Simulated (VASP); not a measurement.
Wanted: the native input for a VASP 6.6.1 run.

| Property | Result |
| --- | --- |
| Task | single point |
| Functional | PBEsol |
| Potentials or basis | VASP PAW PBE potentials, release 64 (Cd, S) |
| Cutoff | 500 eV |
| k mesh | 4 × 4 × 4 |
| Occupations | gaussian, width 0.01 eV |
| Spin | no spin polarisation |
| Dipole correction | no |
| Further INCAR settings | ALGO = Normal; EDIFF = 1e-06; NBANDS = 16 |

The structure of CdS lies in POSCAR:

```
CdS
1.0
    0.0000000000      2.9165000000      2.9165000000
    2.9165000000      0.0000000000      2.9165000000
    2.9165000000      2.9165000000      0.0000000000
Cd S
1 1
Direct
    0.0000000000      0.0000000000      0.0000000000
    0.7500000000      0.7500000000      0.7500000000
```

These files were run (other wordings do the same):

INCAR

```
PREC = Accurate
ENCUT = 500
EDIFF = 1E-6
ISMEAR = 0
SIGMA = 0.01
LREAL = F
LASPH = T
NELM = 120
ALGO = Normal
ISIF = 2
LWAVE = F
LCHARG = T
GGA = PS
LELF = T
LVHAR = T
NBANDS = 16
GGA_COMPAT = F
```

KPOINTS

```
Automatic mesh
0
Gamma
  4 4 4
```

Potentials or basis: VASP PAW PBE potentials, release 64 (Cd, S).

Command:

```console
$ cat potpaw_PBE.64/Cd/POTCAR potpaw_PBE.64/S/POTCAR > POTCAR
$ mpirun -np 1 vasp_std > vasp.out
```

Results of the run:

```
Pressure               : 0.3 GPa
Band gap on the k mesh : 0.99 eV
```

Caveat: the k points lie up to 0.47 Å⁻¹ apart; the PAW data sets were made with another functional, which shifts forces and pressure a little.

It took 10 s on 1 thread of Intel Xeon 8259CL (shared host), peak memory 0.16 GiB.
